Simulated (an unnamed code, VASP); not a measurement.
**Sr: VASP beside the unnamed code**

```
CELL_PARAMETERS angstrom
3.87722 0.00000 0.00000
0.00000 3.87722 0.00000
0.00000 0.00000 3.87722
ATOMIC_POSITIONS crystal
Sr 0.00000 0.00000 0.00000
```

Change from the starting cell: volume scaled by 1.02.

Alike in both runs: task single point; functional PBE; k mesh 13 × 13 × 13; occupations fermi-dirac, width 0.05 eV; no spin polarisation.

```csv
,VASP,unnamed code
version,VASP 6.6.1,unnamed code
potentials or method,"VASP PAW PBE potentials, release 64 (Sr_sv), cutoff 520 eV","all-electron LAPW, scalar-relativistic"
```

```csv
,VASP,unnamed code,unnamed code less VASP
pressure (GPa),-0.1,-0.1,0.00
```

The unnamed code ran all-electron here, and VASP with PAW potentials.

How long it took:

- unnamed code: 4.2 s of wall time on 1 thread of an Arm Neoverse V1, started by `dft run input.yaml --threads 1 --pin off --max-ram 2048MiB --backend cpu --events-out ev --progress --plain --runs-dir out`.

Each time is that of a single run on a shared host, so it is rough. A run may also have computed things that aren't shown. The unnamed code was a development build.
